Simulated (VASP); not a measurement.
Input of a VASP 6.6.1 run:

Contents of POSCAR:

```
TePb
1.0
    0.0000000000      3.3658719543      3.3658719543
    3.3658719543      0.0000000000      3.3658719543
    3.3658719543      3.3658719543      0.0000000000
Pb Te
1 1
Direct
    0.0000000000      0.0000000000      0.0000000000
    0.5000000000      0.5000000000      0.5000000000
```

File INCAR.step1:

```
SYSTEM = TePb
  PREC = Accurate
  ENCUT = 520
  EDIFF = 1E-5
  ISMEAR = 0
  SIGMA = 0.01
  LREAL = .FALSE.
  LASPH = .TRUE.
  NELM = 100
  ALGO = Normal
  ISIF = 2
  LWAVE = .TRUE.
  LCHARG = .FALSE.
  NBANDS = 17
  GGA = PE
  KPAR = 4
```

INCAR.step2

```
SYSTEM = TePb
  PREC = Accurate
  ENCUT = 520
  EDIFF = 1E-6
  ISMEAR = 0
  SIGMA = 0.01
  LREAL = .FALSE.
  LASPH = .TRUE.
  NELM = 100
  ALGO = Normal
  ISIF = 2
  LWAVE = .FALSE.
  LCHARG = .FALSE.
  GGA = PE
  LHFCALC = .TRUE.
  HFSCREEN = 0.2079
  PRECFOCK = Normal
  NBANDS = 17
  ISTART = 1
  KPAR = 4
```

The input KPOINTS:

```
regular mesh
0
G
  6 6 6
  0 0 0
```

Potentials or basis: VASP PAW PBE potentials, release 64 (Pb_d, Te).

Command:

```console
$ cat potpaw_PBE.64/Pb_d/POTCAR potpaw_PBE.64/Te/POTCAR > POTCAR
$ cp INCAR.step1 INCAR
$ mpirun -np 4 vasp_std > vasp.out
$ cp INCAR.step2 INCAR
$ mpirun -np 4 vasp_std > vasp.out
```

Predict the band gap on the k mesh.

1.34 eV.

Predict the pressure.

-3.4 GPa.

Caveat: the cell differs from its parent crystal (strain +3.0%); the cell stands under tension; the structure was generated, so it needn't be the stable form of TePb; the PAW data sets were made with another functional, which shifts forces and pressure a little; spin-orbit coupling is left out, which moves the levels of the heavy elements. A k mesh can miss the band edges.

Timing: the HSE06 single point behind this (2 atoms in its input) needed 29 min of wall time on 4 MPI ranks of virtual AMD Turin. The host was shared with other jobs.
